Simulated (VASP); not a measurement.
# SH in VASP: single point with PBEsol

Aim: the single point of SH with PBEsol.

All numbers are computed with VASP 6.6.1; they aren't measurements. Logs are shortened: lines on timing, memory, paths and dates and some standing lists are left out, and cuts for length are marked.

## Step 1: The cell of the first run

The cell holds a molecule in a box, 2 atoms: a = 15.000 Å, b = 15.500 Å, c = 16.000 Å, α = 90.00°, β = 90.00°, γ = 90.00°.

## Step 2: Single point, PBEsol, collinear spin

Contents of INCAR:

```
PREC     = Accurate       # precision mode
ENCUT    = 400            # plane-wave cutoff, eV
EDIFF    = 1E-6           # SCF threshold, eV
ISMEAR   = 0              # smearing method
SIGMA    = 0.005          # smearing width, eV
LREAL    = False          # projectors in reciprocal space
LASPH    = True           # aspherical terms in the spheres
NELM     = 200            # most SCF steps
ALGO     = Normal         # electronic algorithm
ISIF     = 2              # what is computed and relaxed
LWAVE    = False          # write WAVECAR
LCHARG   = False          # write CHGCAR
ISPIN    = 2              # spin polarisation
MAGMOM   = 1 0            # initial moments
LORBIT   = 11             # projections on sites
GGA      = PS             # functional
ISYM     = 0            
NBANDS   = 14             # bands
GGA_COMPAT= False        
NELMDL   = -8
```

Contents of KPOINTS:

```
Automatic mesh
0
Gamma
  1 1 1
```

Contents of POSCAR:

```
HS
1.0
   15.0000000000      0.0000000000      0.0000000000
    0.0000000000     15.5000000000      0.0000000000
    0.0000000000      0.0000000000     16.0000000000
S H
1 1
Direct
    0.4593919867      0.4989870835      0.4812467735
    0.5406080133      0.5010129165      0.5187532265
```

Potentials or basis: VASP PAW PBE potentials, release 64 (S, H).

Started as:

```console
> cat potpaw_PBE.64/S/POTCAR potpaw_PBE.64/H/POTCAR > POTCAR
> mpirun -np 1 vasp_gam > vasp.out
```

OUTCAR:

```text
PREC = Accurate
   ENCUT = 400
   EDIFF = 1E-6
   ISMEAR = 0
   LREAL = False
   LASPH = True
   NELM = 200
   ISIF = 2
   ISPIN = 2
   LORBIT = 11
   GGA = PS
   ISYM = 0
   NELMDL = -8

 ion  position               nearest neighbor table
   1  0.459  0.499  0.481-   2 1.36
   2  0.541  0.501  0.519-   1 1.36

IMPORTANT INFORMATION: All symmetrisations will be switched off!
NOSYMM: (Re-)initialisation of all symmetry stuff for point group C_1.

----------------------------------------------------------------------------------------

                                     Primitive cell

  volume of cell :    3720.0000

  direct lattice vectors                    reciprocal lattice vectors
    15.000000000  0.000000000  0.000000000     0.066666667  0.000000000  0.000000000
     0.000000000 15.500000000  0.000000000     0.000000000  0.064516129  0.000000000
     0.000000000  0.000000000 16.000000000     0.000000000  0.000000000  0.062500000

  length of vectors
    15.000000000 15.500000000 16.000000000     0.066666667  0.064516129  0.062500000

  position of ions in fractional coordinates (direct lattice)
     0.459391987  0.498987083  0.481246773
     0.540608013  0.501012917  0.518753227

  ion indices of the primitive-cell ions
   primitive index   ion index
                 1           1
                 2           2

----------------------------------------------------------------------------------------

 KPOINTS: Automatic mesh

Automatic generation of k-mesh.
 Grid dimensions read from file:
 generate k-points for:    1    1    1

 Generating k-lattice:

  Cartesian coordinates                     Fractional coordinates (reciprocal lattice)
     0.066666667  0.000000000  0.000000000     1.000000000  0.000000000  0.000000000
     0.000000000  0.064516129  0.000000000     0.000000000  1.000000000  0.000000000
     0.000000000  0.000000000  0.062500000     0.000000000  0.000000000  1.000000000

  Length of vectors
     0.066666667  0.064516129  0.062500000

  Shift w.r.t. Gamma in fractional coordinates (k-lattice)
     0.000000000  0.000000000  0.000000000

 Subroutine IBZKPT returns following result:
 ===========================================

 Found      1 irreducible k-points:

 Following reciprocal coordinates:
            Coordinates               Weight
  0.000000  0.000000  0.000000      1.000000
[... 44 lines left out ...]
   LHFCALC =     F    Hartree Fock is set to
   AEXX    =    0.0000 exact exchange contribution
   IVDW    =     0    specifies the selected vdW correction
   LEPSILON=     F    determine dielectric tensor
   LRPA    =     F    only Hartree local field effects (RPA)
 spin polarized calculation
 Gauss-broadening in eV      SIGMA  =   0.01
  energy-cutoff  :      400.00
  volume of cell :     3720.00
 maximum number of plane-waves:     33758
 NGX is ok and might be reduce to    98

 number of electron       6.9999999 magnetization       1.0000000

 Free energy of the ion-electron system (eV)
  ---------------------------------------------------
  ext. energy  EPLUGINS =         0.00000000
  ---------------------------------------------------
  free energy    TOTEN  =        -5.95075973 eV

  energy without entropy =       -5.95075973  energy(sigma->0) =       -5.95075973

 E-fermi :  -6.0747     XC(G=0):  -0.2208

 val. band max:       -6.1133186571   @ k =   0.0000   0.0000   0.0000
 cond. band min:      -5.7444592551   @ k =   0.0000   0.0000   0.0000
 fundamental gap:      0.3688594020
 Fermi energy:        -6.0747290261

 spin component 1

 k-point     1 :       0.0000    0.0000    0.0000
  band No.  band energies     occupation
      1     -18.2228      1.00000
      2     -10.0581      1.00000
      3      -7.7166      1.00000
      4      -6.4870      1.00000
      5      -0.8126      0.00000
      6       0.0317      0.00000
      7       0.4381      0.00000
      8       0.4448      0.00000
      9       0.4987      0.00000
     10       0.5069      0.00000
     11       0.5803      0.00000
     12       0.6493      0.00000
     13       1.0103      0.00000
     14       1.0226      0.00000
 Fermi energy:        -6.0747290261

 spin component 2

 k-point     1 :       0.0000    0.0000    0.0000
  band No.  band energies     occupation
      1     -17.3388      1.00000
      2      -9.7080      1.00000
      3      -6.1133      1.00000
      4      -5.7445      0.00000
      5      -0.6289      0.00000
      6       0.0930      0.00000
      7       0.4898      0.00000
      8       0.5147      0.00000
      9       0.5539      0.00000
     10       0.5631      0.00000
     11       0.6034      0.00000
     12       0.6903      0.00000
     13       1.0504      0.00000
     14       1.0547      0.00000

------------------------ aborting loop because EDIFF is reached ----------------------------------------

  FORCE on cell =-STRESS in cart. coord.  units (eV):
  Direction    XX          YY          ZZ          XY          YZ          ZX
  --------------------------------------------------------------------------------------
  -------------------------------------------------------------------------------------
  Total       -0.0989777     -0.0593988     -0.0705519     -0.0011666     -0.0001498     -0.0180758
  in kB       -0.0426290     -0.0255826     -0.0303862     -0.0005024     -0.0000645     -0.0077851
  external PRESSURE =      -0.0328660 kB  Pullay stress =       0.0000000 kB

 VOLUME and BASIS-vectors are now :
 -----------------------------------------------------------------------------
  energy-cutoff  :      400.00
  volume of cell :     3720.00
      direct lattice vectors                 reciprocal lattice vectors
    15.000000000  0.000000000  0.000000000     0.066666667  0.000000000  0.000000000
     0.000000000 15.500000000  0.000000000     0.000000000  0.064516129  0.000000000
     0.000000000  0.000000000 16.000000000     0.000000000  0.000000000  0.062500000

 POSITION                                       TOTAL-FORCE (eV/Angst)
 -----------------------------------------------------------------------------------
      6.89088      7.73430      7.69995         0.034776      0.001081      0.017108
      8.10912      7.76570      8.30005        -0.034776     -0.001081     -0.017108
 -----------------------------------------------------------------------------------
    total drift:                               -0.000158      0.000026     -0.000074

  FREE ENERGIE OF THE ION-ELECTRON SYSTEM (eV)
  ---------------------------------------------------
  free  energy   TOTEN  =        -5.9507597253 eV

  energy  without entropy=       -5.9507597253  energy(sigma->0) =       -5.95075973

 total charge

# of ion       s       p       d       tot
------------------------------------------
    1        1.362   2.254   0.000   3.616
    2        0.549   0.034   0.000   0.583
--------------------------------------------------
tot          1.911   2.288   0.000   4.199

 magnetization (x)

# of ion       s       p       d       tot
------------------------------------------
    1        0.013   0.538   0.000   0.552
    2       -0.011   0.003   0.000  -0.007
--------------------------------------------------
tot          0.003   0.542   0.000   0.544
```

stdout:

```text
POSCAR found type information on POSCAR S H
 POSCAR found :  2 types and       2 ions
 scaLAPACK will be used
 -----------------------------------------------------------------------------
|                                                                             |
|                                                                             |
|     You enforced a specific xc type in the INCAR file but a different       |
|     I HOPE YOU KNOW WHAT YOU ARE DOING!                                     |
|                                                                             |
 -----------------------------------------------------------------------------

 LDA part: xc-table for (Slater+PW92), standard interpolation
 POSCAR, INCAR and KPOINTS ok, starting setup
 FFT: planning ... GRIDC
 FFT: planning ... GRID_SOFT
 FFT: planning ... GRID
 WAVECAR not read
 entering main loop
```

It took 6.8 min on 1 thread of Intel Xeon 8481C, shared host; peak memory 2.5 GiB.

Results:

* Free energy: -5.9508 eV
* Largest force: 0.039 eV/Å
* Gap between the frontier levels: 0.37 eV
* Net moment: 1.00 μB per cell
* Site moments: S +0.55; H -0.01 μB
* Valence electrons inside the program's atomic spheres: S 3.62; H 0.58

Forces in eV/Å, atoms in the order of the input:
```
S    0.035  0.001  0.017
H   -0.035 -0.001 -0.017
```

Caveat: the PAW data sets were made with another functional, which shifts forces and pressure a little.
